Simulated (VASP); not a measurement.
HfB2, 3 atoms in the cell. It takes space group P6/mmm (No. 191, hexagonal). The conventional cell has a = 3.070 Å, b = 3.070 Å, c = 3.380 Å, α = 90.00°, β = 90.00°, γ = 120.00°. Hf (site symmetry 6/mmm) has 12 B at 2.45 Å and 6 Hf at 3.07 Å within 3.2 Å. Within 2.5 Å of B (site symmetry -6m2) lie 3 B at 1.77 Å and 6 Hf at 2.45 Å. 

- Program: VASP 6.6.1
- Task: single point
- Functional: LDA
- Potentials or basis: VASP PAW LDA potentials, release 64 (Hf_pv, B)
- Cutoff: 500 eV
- k mesh: 12 × 12 × 9
- Occupations: methfessel-paxton, width 0.1 eV
- Spin: no spin polarisation
- Dipole correction: no
- Further INCAR settings: ALGO = Normal; EDIFF = 1e-06; NBANDS = 15

Potentials or basis: VASP PAW LDA potentials, release 64 (Hf_pv, B).

Launch:

```bash
$ cat potpaw_LDA.64/Hf_pv/POTCAR potpaw_LDA.64/B/POTCAR > POTCAR
$ mpirun -np 1 vasp_std > vasp.out
```

Hardware: 1 thread of Intel Xeon 8481C, with other jobs on the host.

**Question.** Estimate the wall time of this run.

**Answer.** Wall time 21 s on 1 thread of Intel Xeon 8481C, with other jobs on the host, peak memory 0.16 GiB. Counts: scf iterations 13, k points 95.
